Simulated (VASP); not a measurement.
# Ag (Im-3m) in VASP: a series of runs, part 2 of 2

VASP 6.6.1. Earlier steps stand in the parts before.

### Step 3. Single point, PBEsol

The input, INCAR:

```
ALGO = Normal
EDIFF = 1E-6
ENCUT = 500
GGA = PS
GGA_COMPAT = False
ISIF = 2
ISMEAR = -1
LASPH = True
LCHARG = True
LELF = True
LREAL = False
LVHAR = True
LWAVE = False
NBANDS = 12
NELM = 120
PREC = Accurate
SIGMA = 0.1
```

The input, KPOINTS:

```
k-points
0
Gamma
  18 18 18
```

The input, POSCAR:

```
Ag
1.0
   -1.5033166576      1.5033166576      1.5033166576
    1.5033166576     -1.5033166576      1.5033166576
    1.5033166576      1.5033166576     -1.5033166576
Ag
1
Direct
    0.0000000000      0.0000000000      0.0000000000
```

Potentials or basis: VASP PAW PBE potentials, release 64 (Ag).

Command:

```
$ cat potpaw_PBE.64/Ag/POTCAR > POTCAR
$ mpirun -np 1 vasp_std > vasp.out
```

OUTCAR:

```text
EDIFF = 1E-6
   ENCUT = 500
   GGA = PS
   ISIF = 2
   ISMEAR = -1
   LASPH = True
   LREAL = False
   NELM = 120
   PREC = Accurate

 ion  position               nearest neighbor table
   1  0.000  0.000  0.000-

  LATTYP: Found a body centered cubic cell.
 ALAT       =     3.0066333152

  Lattice vectors:

 A1 = (  -1.5033166576,   1.5033166576,   1.5033166576)
 A2 = (   1.5033166576,  -1.5033166576,   1.5033166576)
 A3 = (   1.5033166576,   1.5033166576,  -1.5033166576)

Analysis of symmetry for initial positions (statically):
=====================================================================
 Subroutine PRICEL returns:
 Original cell was already a primitive cell.

 Routine SETGRP: Setting up the symmetry group for a
 body centered cubic supercell.

 Subroutine GETGRP returns: Found 48 space group operations
 (whereof 48 operations were pure point group operations)
 out of a pool of 48 trial point group operations.

The static configuration has the point symmetry O_h .

Analysis of symmetry for dynamics (positions and initial velocities):
=====================================================================
 Subroutine PRICEL returns:
 Original cell was already a primitive cell.

 Routine SETGRP: Setting up the symmetry group for a
 body centered cubic supercell.

 Subroutine GETGRP returns: Found 48 space group operations
 (whereof 48 operations were pure point group operations)
 out of a pool of 48 trial point group operations.

The dynamic configuration has the point symmetry O_h .

 Subroutine INISYM returns: Found 48 space group operations
 (whereof 48 operations are pure point group operations),
 and found     1 'primitive' translations

----------------------------------------------------------------------------------------

                                     Primitive cell
[... 112 lines left out ...]
  Thomas-Fermi vector in A             =   2.633833
   LORBIT       =      0    0 simple, 1 ext, 2 COOP (PROOUT), +10 PAW based schemes
   GGA     = PS    functional components
   LHFCALC =     F    Hartree Fock is set to
   AEXX    =    0.0000 exact exchange contribution
   IVDW    =     0    specifies the selected vdW correction
   LEPSILON=     F    determine dielectric tensor
   LRPA    =     F    only Hartree local field effects (RPA)
 non-spin polarized calculation
  energy-cutoff  :      500.00
  volume of cell :       13.59
 maximum number of plane-waves:       370
   NGX =  9   NGY =  9   NGZ =  9

 number of electron      11.0000005 magnetization

 Free energy of the ion-electron system (eV)
  ---------------------------------------------------
  ext. energy  EPLUGINS =         0.00000000
  ---------------------------------------------------
  free energy    TOTEN  =        -2.93243095 eV

  energy without entropy =       -2.92129983  energy(sigma->0) =       -2.92686539

 E-fermi :  11.9482     XC(G=0): -13.8198

 val. band max:       11.9279402424   @ k =  -0.2778   0.4444   0.1111
 cond. band min:      11.9775264789   @ k =   0.2778   0.1111   0.1111
 fundamental gap:      0.0495862365
 Fermi energy:        11.9482166851

 k-point     1 :       0.0000    0.0000    0.0000
  band No.  band energies     occupation
      1       2.1575      2.00000
      2       5.9042      2.00000
      3       5.9042      2.00000
      4       5.9042      2.00000
      5       7.8504      2.00000
      6       7.8504      2.00000
      7      30.3946      0.00000
      8      30.3946      0.00000
      9      30.3946      0.00000
     10      39.1078      0.00000
     11      39.1078      0.00000
     12      40.8949      0.00000
[... 331 lines left out ...]
 k-point    24 :       0.3889    0.1111   -0.0000
  band No.  band energies     occupation
      1       3.9863      2.00000
      2       4.8562      2.00000
      3       7.5199      2.00000
      4       7.7634      2.00000
      5       8.6251      2.00000
      6      11.8753      1.34943
      7      18.3946      0.00000
      8      25.1776      0.00000
      9      27.7605      0.00000
     10      34.8950      0.00000
     11      37.7834      0.00000
     12      38.6635      0.00000

 [... further k-points ...]

------------------------ aborting loop because EDIFF is reached ----------------------------------------

  FORCE on cell =-STRESS in cart. coord.  units (eV):
  Direction    XX          YY          ZZ          XY          YZ          ZX
  --------------------------------------------------------------------------------------
  -------------------------------------------------------------------------------------
  Total        3.6802305      3.6802305      3.6802305     -0.0000000     -0.0000000      0.0000000
  in kB      433.8845616    433.8845616    433.8845616     -0.0000000     -0.0000000      0.0000000
  external PRESSURE =     433.8845616 kB  Pullay stress =       0.0000000 kB

 VOLUME and BASIS-vectors are now :
 -----------------------------------------------------------------------------
  energy-cutoff  :      500.00
  volume of cell :       13.59
      direct lattice vectors                 reciprocal lattice vectors
    -1.503316658  1.503316658  1.503316658     0.000000000  0.332597924  0.332597924
     1.503316658 -1.503316658  1.503316658     0.332597924  0.000000000  0.332597924
     1.503316658  1.503316658 -1.503316658     0.332597924  0.332597924  0.000000000

 POSITION                                       TOTAL-FORCE (eV/Angst)
 -----------------------------------------------------------------------------------
      0.00000      0.00000      0.00000        -0.000000     -0.000000      0.000000
 -----------------------------------------------------------------------------------
    total drift:                                0.000000     -0.000000      0.000000

  FREE ENERGIE OF THE ION-ELECTRON SYSTEM (eV)
  ---------------------------------------------------
  free  energy   TOTEN  =        -2.9324309532 eV

  energy  without entropy=       -2.9212998343  energy(sigma->0) =       -2.92686539
```

OSZICAR:

```text
N       E                     dE             d eps       ncg     rms          rms(c)
DAV:   1     0.515113301700E+02    0.51511E+02   -0.54717E+03  4712   0.830E+02
DAV:   2    -0.253792970900E+01   -0.54049E+02   -0.51627E+02  5600   0.203E+02
DAV:   3    -0.333529114673E+01   -0.79736E+00   -0.79705E+00  5328   0.250E+01
DAV:   4    -0.333739737336E+01   -0.21062E-02   -0.21062E-02  5432   0.137E+00
DAV:   5    -0.333740967757E+01   -0.12304E-04   -0.12305E-04  5364   0.919E-02    0.103E+01
DAV:   6    -0.296748212708E+01    0.36993E+00   -0.11269E+00  5688   0.997E+00    0.585E+00
DAV:   7    -0.293902771543E+01    0.28454E-01   -0.44403E-02  5696   0.194E+00    0.279E+00
DAV:   8    -0.293242395921E+01    0.66038E-02   -0.16871E-03  5476   0.416E-01    0.202E-01
DAV:   9    -0.293242848503E+01   -0.45258E-05   -0.92896E-06  5164   0.285E-02    0.193E-02
DAV:  10    -0.293243112528E+01   -0.26402E-05   -0.26182E-06  5556   0.112E-02    0.530E-03
DAV:  11    -0.293243095316E+01    0.17212E-06   -0.73761E-08  2784   0.248E-03
   1 F= -.29324310E+01 E0= -.29268654E+01  d E =-.111311E-01
```

stdout:

```text
POSCAR found type information on POSCAR Ag
 POSCAR found :  1 types and       1 ions
 scaLAPACK will be used
 -----------------------------------------------------------------------------
|                                                                             |
|                                                                             |
|     You enforced a specific xc type in the INCAR file but a different       |
|     I HOPE YOU KNOW WHAT YOU ARE DOING!                                     |
|                                                                             |
 -----------------------------------------------------------------------------

 LDA part: xc-table for (Slater+PW92), standard interpolation
 POSCAR, INCAR and KPOINTS ok, starting setup
 FFT: planning ... GRIDC
 FFT: planning ... GRID_SOFT
 FFT: planning ... GRID
 WAVECAR not read
 entering main loop
```

Wall time 20 s (1 thread of Intel Xeon 8259CL, shared host); peak memory 0.15 GiB.

Results:

```yaml
Free_energy: -2.9324 eV
Pressure: 43.4 GPa
Band_gap_on_the_k_mesh: zero (an odd number of electrons rules out a gap without spin polarisation)
```

Caveat: the cell stands under pressure; the PAW data sets were made with another functional, which shifts forces and pressure a little.

### Step 4. Relaxation of cell and atoms, PBEsol, target pressure 44 GPa, at which the enthalpy is minimised

This run uses another cell than the first one, of 13.55 Å³/atom.

The input, INCAR:

```
SYSTEM = Ag
ALGO = Normal
EDIFF = 1E-7
EDIFFG = -0.005
ENCUT = 500
GGA = PS
GGA_COMPAT = .FALSE.
IBRION = 2
ISIF = 3
ISMEAR = -1
LASPH = .TRUE.
LCHARG = .FALSE.
LREAL = .FALSE.
LWAVE = .FALSE.
NELM = 120
NELMIN = 4
NSW = 60
PREC = Accurate
PSTRESS = 440.0
SIGMA = 0.1
```

The input, KPOINTS:

```
k-points
0
G
  18 18 18
  0 0 0
```

The input, POSCAR:

```
Ag
1.0
   -1.5020126191      1.5020126191      1.5020126191
    1.5020126191     -1.5020126191      1.5020126191
    1.5020126191      1.5020126191     -1.5020126191
Ag
1
Direct
    0.0000000000      0.0000000000      0.0000000000
```

Potentials or basis: VASP PAW PBE potentials, release 64 (Ag).

Command:

```
$ cat potpaw_PBE.64/Ag/POTCAR > POTCAR
$ mpirun -np 1 vasp_std > vasp.out
```

OUTCAR:

```text
SYSTEM = Ag
   EDIFF = 1E-7
   EDIFFG = -0.005
   ENCUT = 500
   GGA = PS
   IBRION = 2
   ISIF = 3
   ISMEAR = -1
   LASPH = .TRUE.
   LREAL = .FALSE.
   NELM = 120
   NELMIN = 4
   NSW = 60
   PREC = Accurate
   PSTRESS = 440.0

 ion  position               nearest neighbor table
   1  0.000  0.000  0.000-

  LATTYP: Found a body centered cubic cell.
 ALAT       =     3.0040252382

  Lattice vectors:

 A1 = (  -1.5020126191,   1.5020126191,   1.5020126191)
 A2 = (   1.5020126191,  -1.5020126191,   1.5020126191)
 A3 = (   1.5020126191,   1.5020126191,  -1.5020126191)

Analysis of symmetry for initial positions (statically):
=====================================================================
 Subroutine PRICEL returns:
[... 256 lines left out ...]
 cond. band min:      12.0139739044   @ k =   0.2778   0.1111   0.1111
 fundamental gap:      0.0501030333
 Fermi energy:        11.9833997798

 k-point     1 :       0.0000    0.0000    0.0000
  band No.  band energies     occupation
      1       2.1744      2.00000
      2       5.9279      2.00000
      3       5.9279      2.00000
      4       5.9279      2.00000
      5       7.8799      2.00000
      6       7.8799      2.00000
      7      30.4317      0.00000
      8      30.4317      0.00000
      9      30.4317      0.00000
[... 265 lines left out ...]
 k-point    24 :       0.3889    0.1111    0.0000
  band No.  band energies     occupation
      1       4.0041      2.00000
      2       4.8764      2.00000
      3       7.5477      2.00000
      4       7.7926      2.00000
      5       8.6567      2.00000
      6      11.9090      1.35556
      7      18.4425      0.00000
      8      25.2208      0.00000
      9      27.8104      0.00000

 [... further k-points ...]

------------------------ aborting loop because EDIFF is reached ----------------------------------------

  FORCE on cell =-STRESS in cart. coord.  units (eV):
  Direction    XX          YY          ZZ          XY          YZ          ZX
  --------------------------------------------------------------------------------------
  -------------------------------------------------------------------------------------
  Total        3.7246096      3.7246096      3.7246096      0.0000000      0.0000000      0.0000000
  in kB      439.9383680    439.9383680    439.9383680      0.0000000      0.0000000      0.0000000
  external PRESSURE =      -0.0616320 kB  Pullay stress =     440.0000000 kB
[... 20 lines left out ...]
  energy  without entropy=       -2.9143844740  energy(sigma->0) =       -2.91993844

  enthalpy is  TOTEN    =         0.7996390006 eV   P V=        3.7251314004

 reached required accuracy - stopping structural energy minimisation
```

OSZICAR:

```text
N       E                     dE             d eps       ncg     rms          rms(c)
DAV:   1     0.429566945792E+02    0.42957E+02   -0.58322E+03  3590   0.111E+03
[... 18 lines left out ...]
   2 F= 0.79972309E+00 E0= 0.80529240E+00  d E =0.761365E-04
       N       E                     dE             d eps       ncg     rms          rms(c)
DAV:   1    -0.292631583403E+01    0.83142E-02   -0.16098E-02  3540   0.161E+00    0.183E-01
DAV:   2    -0.292552394341E+01    0.79189E-03   -0.29965E-03  3538   0.621E-01    0.673E-02
DAV:   3    -0.292549442999E+01    0.29513E-04   -0.92910E-05  3755   0.101E-01    0.405E-02
DAV:   4    -0.292549239552E+01    0.20345E-05   -0.87595E-06  3644   0.287E-02    0.186E-03
DAV:   5    -0.292549239980E+01   -0.42733E-08   -0.51540E-08  2624   0.264E-03
   3 F= 0.79963900E+00 E0= 0.80519296E+00  d E =-.795102E-05
```

CONTCAR:

```text
Ag
   1.00000000000000
    -1.5023801506368466    1.5023801506368466    1.5023801506368466
     1.5023801506368466   -1.5023801506368466    1.5023801506368466
     1.5023801506368466    1.5023801506368466   -1.5023801506368466
  Ag
     1
Direct
     0.0000000000000000    0.0000000000000000    0.0000000000000000

  0.00000000E+00  0.00000000E+00  0.00000000E+00
```

Wall time 32 s (1 thread of Intel Xeon 8481C, shared host); peak memory 0.15 GiB.

What came out:

* Free energy: -2.9255 eV
* Relaxed volume: 13.56 Å³/atom
* Relaxed cell: a = 2.602 Å, b = 2.602 Å, c = 2.602 Å, α = 109.47°, β = 109.47°, γ = 109.47°
* Space group after relaxing (to 0.1 Å): Im-3m (No. 229)
* Energy change on relaxing (the run minimises the enthalpy): -2.7 meV/atom
* Ionic steps: 3
* Pressure after relaxing: 44.0 GPa
* Band gap on the k mesh: zero (an odd number of electrons rules out a gap without spin polarisation)

Step by step:
```
step  energy change (eV)  largest force (eV/Å)  pressure (GPa)  volume (Å³)
   1              0.0000                0.0000           44.26        13.55
   2             -0.0119                0.0000           43.23        13.60
   3             -0.0027                0.0000           43.99        13.56
```

Final structure:
```
CELL_PARAMETERS angstrom
-1.50238 1.50238 1.50238
1.50238 -1.50238 1.50238
1.50238 1.50238 -1.50238
ATOMIC_POSITIONS crystal
Ag 0.00000 0.00000 0.00000
```

Caveat: the cell is relaxed towards a set pressure, so the run minimises the enthalpy, not the energy; the PAW data sets were made with another functional, which shifts forces and pressure a little.

The gap in the log of VASP goes by the Fermi energy; the results here count the filled bands.